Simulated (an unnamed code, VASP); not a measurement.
KCdCO3F: VASP beside the unnamed code

```
CELL_PARAMETERS angstrom
5.13211 0.00000 0.00000
-2.56606 4.44454 0.00000
0.00000 0.00000 4.48938
ATOMIC_POSITIONS crystal
K 0.00000 0.00000 0.00000
Cd 0.66667 0.33333 0.50000
C 0.33333 0.66667 0.50000
O 0.18786 0.37572 0.50000
O 0.18786 0.81214 0.50000
O 0.62428 0.81214 0.50000
F 0.66667 0.33333 0.00000
```

Alike in both runs: task single point; functional PBE; k mesh 6 × 6 × 6; occupations gaussian, width 0.02 eV; no spin polarisation.

|  | VASP | unnamed code |
| --- | --- | --- |
| version | VASP 6.6.1 | unnamed code |
| potentials or method | VASP PAW PBE potentials, release 64 (K_sv, Cd_sv_GW, C, O, F) | scalar-relativistic, plane waves, PAW |
| plane-wave cutoff (eV) | 700 | 420 |
| valence electrons in the cell | 58 | 58 |

```csv
,VASP,unnamed code,unnamed code less VASP
gap on the k mesh at the Fermi level (eV),1.78,1.78,+0.001
least direct gap on the mesh (eV),1.78,1.78,+0.001
pressure (GPa),0.3,0.0,-0.27
"traceless stress, the component that is largest in VASP (GPa)",-0.48,0.01,+0.487
rms of the force components (eV/Å),0.096,0.000,-0.0957
```

Atom by atom the forces differ by 0.096 eV/Å (rms over components).

Cost of the runs:

|  | VASP | unnamed code |
| --- | --- | --- |
| wall time | not given | 7.7 s |
| run on | 1 core | 4 threads |
| processor | Intel Xeon Platinum 8488C (Sapphire Rapids) | Arm Neoverse V1 |
| launch command | `mpirun -np 1 vasp_std > vasp.out` | `dft run input.yaml --threads 4 --pin off --max-ram 10240MiB --backend cpu --events-out ev --progress --plain --runs-dir out` |

Each run was timed once on a shared host, so it is rough. A time includes anything else that the run computed. The unnamed code was a development build.
